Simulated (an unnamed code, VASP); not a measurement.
## Two plane-wave programs on KSbF3

```xyz
5
Lattice="4.7261 0.0000 0.0000 0.0000 4.7261 0.0000 0.0000 0.0000 4.7261" Properties=species:S:1:pos:R:3 pbc="T T T"
K     0.0000    0.0000    0.0000
Sb    2.3630    2.3630    2.3630
F     2.3630    2.3630    0.0000
F     0.0000    2.3630    2.3630
F     2.3630    0.0000    2.3630
```

Alike in both runs: task relaxation of cell and atoms; functional PBE; k mesh 8 × 8 × 8; occupations gaussian, width 0.1 eV; no spin polarisation.

|  | VASP | unnamed code |
| --- | --- | --- |
| version | VASP 6.6.1 | unnamed code |
| potentials or method | VASP PAW PBE potentials, release 64 (K_sv, Sb, F) | scalar-relativistic, plane waves, PAW |
| plane-wave cutoff (eV) | 600 | 420 |
| valence electrons in the cell | 35 | 45 |

The unnamed code gave:

* gap on the k mesh at the Fermi level, each at its own relaxed structure (eV): none
* relaxed volume (Å³/atom): 21.20
* relaxed length of the cell vector where the two differ most in proportion (Å): 4.733

**Question.** What did VASP give for the same quantities?

**Answer.** gap on the k mesh at the Fermi level, each at its own relaxed structure (eV): none; relaxed volume (Å³/atom): 20.91; relaxed length of the cell vector where the two differ most in proportion (Å): 4.711.

A gap of «none» marks a metal or a gap that the smearing closes. VASP's potentials hold 35 valence electrons a cell and the unnamed code's 45, so a difference there can come from the potentials and not from the codes.

Neither program's run includes spin-orbit coupling.
